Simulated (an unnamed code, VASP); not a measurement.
# One calculation of Al2BN3, two programs

Contents of INCAR:

```
SYSTEM = Al2BN3
PREC = Accurate ; ENCUT = 600
EDIFF = 1E-7 ; ISMEAR = 0
SIGMA = 0.1 ; LREAL = .False.
LASPH = .True. ; NELM = 80
ALGO = Normal ; ISIF = 3
LWAVE = .False. ; LCHARG = .False.
GGA = PE ; IBRION = 2
NSW = 90 ; EDIFFG = -0.04
```

File KPOINTS:

```
regular mesh
0
Gamma
  6 6 2
  0 0 0
```

File POSCAR:

```
Al2BN3
1.0
    3.2046086500      0.0000000000      0.0000000000
   -1.6023043300      2.7752725000      0.0000000000
    0.0000000000      0.0000000000      7.8496560200
Al B N
2 1 3
Direct
    0.0000000000      0.0000000000      0.0000000000
    0.6666666700      0.3333333300      0.3333333300
    0.3333333300      0.6666666700      0.6666666700
    0.6666666700      0.3333333300      0.0833333300
    0.3333333300      0.6666666700      0.4166666700
    0.0000000000      0.0000000000      0.7500000000
```

Input for the unnamed code:

```yaml
crystal:
  lattice:
    - [3.20460865, 0.0, 0.0]
    - [-1.60230433, 2.7752725, 0.0]
    - [0.0, 0.0, 7.84965602]
  atoms:
    - { symbol: Al, position: [0.0, 0.0, 0.0] }
    - { symbol: Al, position: [0.66666667, 0.33333333, 0.33333333] }
    - { symbol: B, position: [0.33333333, 0.66666667, 0.66666667] }
    - { symbol: "N", position: [0.66666667, 0.33333333, 0.08333333] }
    - { symbol: "N", position: [0.33333333, 0.66666667, 0.41666667] }
    - { symbol: "N", position: [0.0, 0.0, 0.75] }
basis:
  ecutwfc: 420
kpoints:
  mp_grid: { grid: [6, 6, 2] }
hamiltonian:
  xc: pbe
scf:
  occupations: { method: gaussian, width: 0.1 }
  lower_state_search: "off"
output:
  forces: true
  stress: true
  eigenvalues: true
relax:
  adjacent_minimum: "off"
  f_tol: 0.04
  max_steps: 70
  cell: { stress_tol: 0.4 }
```

Alike in both runs: task relaxation of cell and atoms; functional PBE; k mesh 6 × 6 × 2; occupations gaussian, width 0.1 eV; no spin polarisation.

```csv
,VASP,unnamed code
version,VASP 6.6.1,unnamed code
potentials or method,"VASP PAW PBE potentials, release 64 (Al, B, N), cutoff 600 eV","scalar-relativistic, plane waves, PAW"
valence electrons in the cell,24,24
```

|  | VASP | unnamed code | unnamed code less VASP |
| --- | --- | --- | --- |
| gap on the k mesh at the Fermi level, each at its own relaxed structure (eV) | 3.10 | 3.10 | +0.004 |
| relaxed volume (Å³/atom) | 9.13 | 9.14 | +0.013 |
| relaxed cell length with the largest relative difference (Å) | 7.230 | 7.234 | +0.0040 |

Noted on VASP's run: the volume moved by over 15 %.

Time and hardware:

- unnamed code: 9.3 s of wall time on 1 thread of an Intel Xeon 6975P-C (Granite Rapids), started by `dft run input.yaml --threads 1 --pin off --max-ram 2560MiB --backend cpu --events-out ev --progress --plain --runs-dir out`.

Each time is that of a single run on a shared host, so it is rough. The unnamed code's time covers its whole relaxation, of 9 steps. The unnamed code was a development build. These times show the scale of the cost.
